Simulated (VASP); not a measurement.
# TaNb2O5 (I4/m) in VASP: single point with PBE

Aim: the single point of TaNb2O5 with PBE.

Program: VASP 6.6.1. These are calculated values, not measurements. Logs are shortened: lines on timing, memory, paths and dates and some standing lists are left out, and cuts for length are marked.

### 1 The cell of the first run

The typed cell holds 8 atoms: a = 5.750 Å, b = 5.750 Å, c = 5.750 Å, α = 99.33°, β = 99.33°, γ = 132.50°.

The cell was built from a structure type or drawn by symmetry, and may not be a known phase.

### 2 Single point, PBE

The input, INCAR:

```
PREC     = Accurate       # precision mode
ENCUT    = 600            # plane-wave cutoff, eV
EDIFF    = 1E-6           # SCF threshold, eV
ISMEAR   = 0              # smearing method
SIGMA    = 0.15           # smearing width, eV
LREAL    = False          # projectors in reciprocal space
LASPH    = True           # aspherical terms in the spheres
NELM     = 120            # most SCF steps
ALGO     = Normal         # electronic algorithm
ISIF     = 2              # what is computed and relaxed
LWAVE    = False          # write WAVECAR
LCHARG   = False          # write CHGCAR
GGA      = PE             # functional
NBANDS   = 44             # bands
GGA_COMPAT= False
```

The input, KPOINTS:

```
regular mesh
0
Gamma
  3 3 3
```

The input, POSCAR:

```
TaNb2O5
1.0
   -3.7216157458      3.7216157458      2.3157664178
    3.7216157458     -3.7216157458      2.3157664178
    3.7216157458      3.7216157458     -2.3157664178
Ta Nb O
1 2 5
Direct
    0.0000000000      0.0000000000      0.0000000000
    0.2500000000      0.7500000000      0.5000000000
    0.7500000000      0.2500000000      0.5000000000
   -0.0006655393      0.7323392642      0.7316737249
    0.7323392642      1.0006655393      0.7330048036
    0.2676607358     -0.0006655393      0.2669951964
    1.0006655393      0.2676607358      0.2683262751
    0.5000000000      0.5000000000      0.0000000000
```

Potentials or basis: VASP PAW PBE potentials, release 64 (Ta_pv, Nb_sv, O).

Launch:

```
cat potpaw_PBE.64/Ta_pv/POTCAR potpaw_PBE.64/Nb_sv/POTCAR potpaw_PBE.64/O/POTCAR > POTCAR
mpirun -np 1 vasp_std > vasp.out
```

OUTCAR:

```text
PREC = Accurate
   ENCUT = 600
   EDIFF = 1E-6
   ISMEAR = 0
   LREAL = False
   LASPH = True
   NELM = 120
   ISIF = 2
   GGA = PE

 ion  position               nearest neighbor table
   1  0.000  0.000  0.000-   5 1.99   6 1.99   4 1.99   7 1.99   8 2.32   8 2.32
   2  0.250  0.750  0.500-   7 2.08   4 2.08   5 2.08   6 2.08   3 2.32   3 2.32
   3  0.750  0.250  0.500-   4 2.08   7 2.08   6 2.08   5 2.08   2 2.32   2 2.32
   4  0.999  0.732  0.732-   1 1.99   3 2.08   2 2.08
   5  0.732  0.001  0.733-   1 1.99   2 2.08   3 2.08
   6  0.268  0.999  0.267-   1 1.99   3 2.08   2 2.08
   7  0.001  0.268  0.268-   1 1.99   2 2.08   3 2.08
   8  0.500  0.500  0.000-   1 2.32   1 2.32

  LATTYP: Found a body centered tetragonal cell.
 ALAT       =     7.4432314916
 C/A-ratio  =     0.6222475871

  Lattice vectors:

 A1 = (  -3.7216157458,   3.7216157458,   2.3157664178)
 A2 = (   3.7216157458,  -3.7216157458,   2.3157664178)
 A3 = (   3.7216157458,   3.7216157458,  -2.3157664178)

Analysis of symmetry for initial positions (statically):
=====================================================================
 Subroutine PRICEL returns:
 Original cell was already a primitive cell.

 Routine SETGRP: Setting up the symmetry group for a
 body centered tetragonal supercell.

 Subroutine GETGRP returns: Found  8 space group operations
 (whereof  8 operations were pure point group operations)
 out of a pool of 16 trial point group operations.

The static configuration has the point symmetry C_4h.

Analysis of symmetry for dynamics (positions and initial velocities):
=====================================================================
 Subroutine PRICEL returns:
 Original cell was already a primitive cell.

 Routine SETGRP: Setting up the symmetry group for a
 body centered tetragonal supercell.

 Subroutine GETGRP returns: Found  8 space group operations
 (whereof  8 operations were pure point group operations)
 out of a pool of 16 trial point group operations.

The dynamic configuration has the point symmetry C_4h.

 Subroutine INISYM returns: Found  8 space group operations
 (whereof  8 operations are pure point group operations),
 and found     1 'primitive' translations

----------------------------------------------------------------------------------------

                                     Primitive cell

  volume of cell :     128.2974

  direct lattice vectors                    reciprocal lattice vectors
    -3.721615746  3.721615746  2.315766418     0.000000000  0.134350248  0.215911241
     3.721615746 -3.721615746  2.315766418     0.134350248  0.000000000  0.215911241
     3.721615746  3.721615746 -2.315766418     0.134350248  0.134350248  0.000000000

  length of vectors
     5.750097531  5.750097531  5.750097531     0.254298354  0.254298354  0.189999943

  position of ions in fractional coordinates (direct lattice)
     0.000000000  0.000000000  0.000000000
     0.250000000  0.750000000  0.500000000
     0.750000000  0.250000000  0.500000000
     0.999334461  0.732339264  0.731673725
     0.732339264  0.000665539  0.733004804
     0.267660736  0.999334461  0.266995196
     0.000665539  0.267660736  0.268326275
     0.500000000  0.500000000  0.000000000

  ion indices of the primitive-cell ions
   primitive index   ion index
                 1           1
                 2           2
                 3           3
                 4           4
                 5           5
                 6           6
                 7           7
                 8           8

----------------------------------------------------------------------------------------

 KPOINTS: regular mesh

Automatic generation of k-mesh.
 Grid dimensions read from file:
 generate k-points for:    3    3    3

 Generating k-lattice:

  Cartesian coordinates                     Fractional coordinates (reciprocal lattice)
     0.000000000  0.044783416  0.071970414     0.333333333  0.000000000  0.000000000
     0.044783416  0.000000000  0.071970414     0.000000000  0.333333333  0.000000000
     0.044783416  0.044783416  0.000000000     0.000000000  0.000000000  0.333333333

  Length of vectors
     0.084766118  0.084766118  0.063333314

  Shift w.r.t. Gamma in fractional coordinates (k-lattice)
     0.000000000  0.000000000  0.000000000

 Subroutine IBZKPT returns following result:
 ===========================================

 Found      6 irreducible k-points:

 Following reciprocal coordinates:
            Coordinates               Weight
  0.000000  0.000000  0.000000      1.000000
  0.333333 -0.000000  0.000000      8.000000
  0.333333  0.333333  0.000000      8.000000
 -0.333333  0.333333  0.000000      4.000000
 -0.333333  0.333333  0.333333      4.000000
 -0.333333 -0.333333  0.333333      2.000000
   k-points           NKPTS =      6   k-points in BZ     NKDIM =      6   number of bands    NBANDS=     44
   number of dos      NEDOS =    301   number of ions     NIONS =      8
   total plane-waves  NPLWV = 110592
   dimension x,y,z NGX =    48 NGY =   48 NGZ =   48
   dimension x,y,z NGXF=    96 NGYF=   96 NGZF=   96
   ions per type =               1   2   5
   NGX,Y,Z   is equivalent  to a cutoff of  13.88, 13.88, 13.88 a.u.
   NGXF,Y,Z  is equivalent  to a cutoff of  27.76, 27.76, 27.76 a.u.
 SYSTEM =  unknown system
   PREC   = accura    normal or accurate (medium, high low for compatibility)
   ISTART =      0    job   : 0-new  1-cont  2-samecut
   ICHARG =      2    charge: 1-file 2-atom 10-const
   ISPIN  =      1    spin polarized calculation?
   LNONCOLLINEAR =      F non collinear calculations
   LSORBIT =      F    spin-orbit coupling
   LASPH  =      T    aspherical Exc in radial PAW
   ENCUT  =  600.0 eV  44.10 Ry    6.64 a.u.  11.48 11.48 11.48*2*pi/ulx,y,z
   NELM   =    120;   NELMIN=  2; NELMDL= -5     # of ELM steps
   EDIFF  = 0.1E-05   stopping-criterion for ELM
   LREAL  =      F    real-space projection
   EDIFFG = 0.1E-04   stopping-criterion for IOM
   NSW    =      0    number of steps for IOM
   IBRION =     -1    ionic relax: 0-MD 1-quasi-New 2-CG
   NFREE  =      0    steps in history (QN), initial steepest desc. (CG)
   ISIF   =      2    stress and relaxation
   ISYM   =      2    0-nonsym 1-usesym 2-fastsym
   POTIM  = 0.5000    time-step for ionic-motion
   TEBEG  =    0.0;   TEEND  =   0.0 temperature during run
   PSTRESS=    0.0 pullay stress
   NELECT =      67.0000    total number of electrons
   NUPDOWN=      -1.0000    fix difference up-down
   EMIN   =  10.00;   EMAX   =-10.00  energy-range for DOS
   EFERMI =   0.00;   METHOD = LEGACY
   ISMEAR =     0;   SIGMA  =   0.15  broadening in eV -4-tet -1-fermi 0-gaus
   EFERMI_NEDOS =   21; number of points for ismear=-14 and -15
   IALGO  =     38    algorithm
   IMIX   =      4    mixing-type and parameters
     AMIX     =   0.40;   BMIX     =  1.00
     AMIX_MAG =   1.60;   BMIX_MAG =  1.00
  volume/ion in A,a.u.               =      16.04       108.22
  Fermi-wavevector in a.u.,A,eV,Ry     =   1.318339  2.491300 23.647174  1.738018
  Thomas-Fermi vector in A             =   2.448316
   LORBIT       =      0    0 simple, 1 ext, 2 COOP (PROOUT), +10 PAW based schemes
   GGA     = PE    functional components
   LHFCALC =     F    Hartree Fock is set to
   AEXX    =    0.0000 exact exchange contribution
   IVDW    =     0    specifies the selected vdW correction
   LEPSILON=     F    determine dielectric tensor
   LRPA    =     F    only Hartree local field effects (RPA)
 non-spin polarized calculation
 Gauss-broadening in eV      SIGMA  =   0.15
  energy-cutoff  :      600.00
  volume of cell :      128.30
 maximum number of plane-waves:      4309
 NGX is ok and might be reduce to    48
   NGX = 23   NGY = 23   NGZ = 23

 number of electron      66.9999998 magnetization

 Free energy of the ion-electron system (eV)
  ---------------------------------------------------
  ext. energy  EPLUGINS =         0.00000000
  ---------------------------------------------------
  free energy    TOTEN  =       -69.76261521 eV

  energy without entropy =      -69.68206557  energy(sigma->0) =      -69.72234039

 E-fermi :   4.7640     XC(G=0):  -9.7002

 val. band max:        4.7422805835   @ k =   0.3333   0.3333   0.0000
 cond. band min:       4.7921083095   @ k =  -0.3333  -0.3333   0.3333
 fundamental gap:      0.0498277260
 Fermi energy:         4.7640471297

 k-point     1 :       0.0000    0.0000    0.0000
  band No.  band energies     occupation
      1     -51.5391      2.00000
      2     -50.6678      2.00000
      3     -31.9978      2.00000
      4     -31.9978      2.00000
      5     -31.9835      2.00000
      6     -29.4611      2.00000
[... 36 lines left out ...]
     43       8.3609      0.00000
     44       9.7820      0.00000

 k-point     2 :       0.3333   -0.0000    0.0000
  band No.  band energies     occupation
      1     -51.3362      2.00000
      2     -50.9016      2.00000
      3     -31.9976      2.00000
      4     -31.9972      2.00000
      5     -31.9901      2.00000
      6     -28.4470      2.00000
[... 36 lines left out ...]
     43       8.4880      0.00000
     44       8.6951      0.00000

 k-point     3 :       0.3333    0.3333    0.0000
  band No.  band energies     occupation
      1     -51.3362      2.00000
      2     -50.9016      2.00000
      3     -31.9973      2.00000
      4     -31.9972      2.00000
      5     -31.9902      2.00000
      6     -28.4467      2.00000
[... 36 lines left out ...]
     43       8.2887      0.00000
     44       8.6962      0.00000

 k-point     4 :      -0.3333    0.3333    0.0000
  band No.  band energies     occupation
      1     -51.5391      2.00000
      2     -50.6678      2.00000
      3     -31.9977      2.00000
      4     -31.9973      2.00000
      5     -31.9835      2.00000
      6     -29.4601      2.00000
[... 36 lines left out ...]
     43       8.8537      0.00000
     44       9.6054      0.00000

 k-point     5 :      -0.3333    0.3333    0.3333
  band No.  band energies     occupation
      1     -51.5391      2.00000
      2     -50.6678      2.00000
      3     -31.9980      2.00000
      4     -31.9976      2.00000
      5     -31.9835      2.00000
      6     -29.4608      2.00000
[... 36 lines left out ...]
     43       8.7082      0.00000
     44       9.6358      0.00000

 k-point     6 :      -0.3333   -0.3333    0.3333
  band No.  band energies     occupation
      1     -51.3362      2.00000
      2     -50.9016      2.00000
      3     -31.9978      2.00000
      4     -31.9978      2.00000
      5     -31.9901      2.00000
      6     -28.4479      2.00000
[... 36 lines left out ...]
     43       8.9726      0.00000
     44       8.9763      0.00000

------------------------ aborting loop because EDIFF is reached ----------------------------------------

  FORCE on cell =-STRESS in cart. coord.  units (eV):
  Direction    XX          YY          ZZ          XY          YZ          ZX
  --------------------------------------------------------------------------------------
  -------------------------------------------------------------------------------------
  Total        0.5774172      0.5774172      0.2198978      0.0000000     -0.0000000      0.0000000
  in kB        7.2107844      7.2107844      2.7460829      0.0000001     -0.0000000      0.0000000
  external PRESSURE =       5.7225505 kB  Pullay stress =       0.0000000 kB

 VOLUME and BASIS-vectors are now :
 -----------------------------------------------------------------------------
  energy-cutoff  :      600.00
  volume of cell :      128.30
      direct lattice vectors                 reciprocal lattice vectors
    -3.721615746  3.721615746  2.315766418     0.000000000  0.134350248  0.215911241
     3.721615746 -3.721615746  2.315766418     0.134350248  0.000000000  0.215911241
     3.721615746  3.721615746 -2.315766418     0.134350248  0.134350248  0.000000000

 POSITION                                       TOTAL-FORCE (eV/Angst)
 -----------------------------------------------------------------------------------
      0.00000      0.00000      0.00000        -0.000000     -0.000000     -0.000000
      3.72162     -0.00000      1.15788        -0.000000      0.000000      0.000000
     -0.00000      3.72162      1.15788        -0.000000      0.000000     -0.000000
      1.72935      3.71666      2.31577        -0.073177      0.002792      0.000000
      0.00495      5.45097     -0.00000        -0.002792     -0.073177     -0.000000
      3.71666     -1.72935      2.31577         0.002792      0.073177      0.000000
      1.99226      0.00495      0.00000         0.073177     -0.002792     -0.000000
      0.00000      0.00000      2.31577        -0.000000      0.000000     -0.000000
 -----------------------------------------------------------------------------------
    total drift:                               -0.000000     -0.000000      0.000000

  FREE ENERGIE OF THE ION-ELECTRON SYSTEM (eV)
  ---------------------------------------------------
  free  energy   TOTEN  =       -69.7626152143 eV

  energy  without entropy=      -69.6820655681  energy(sigma->0) =      -69.72234039
```

Wall time 44 s (1 thread of AMD EPYC 9R45 (Zen 5), shared host); peak memory 0.3 GiB.

Results:

- Free energy: -69.7626 eV
- Pressure: 0.6 GPa
- Largest force: 0.073 eV/Å
- Band gap on the k mesh: zero (an odd number of electrons rules out a gap without spin polarisation)

Forces in eV/Å, atoms in the order of the input:
```
Ta   0.000  0.000  0.000
Nb   0.000  0.000  0.000
Nb   0.000  0.000  0.000
O   -0.073  0.003  0.000
O   -0.003 -0.073  0.000
O    0.003  0.073  0.000
O    0.073 -0.003  0.000
O    0.000  0.000  0.000
```

Caveat: the k points lie up to 0.53 Å⁻¹ apart, too coarse for converged energies and pressures of a metal; spin-orbit coupling is left out, which moves the levels of the heavy elements; an odd number of electrons without spin polarisation forces a metal; a magnetic or distorted state may lie lower.
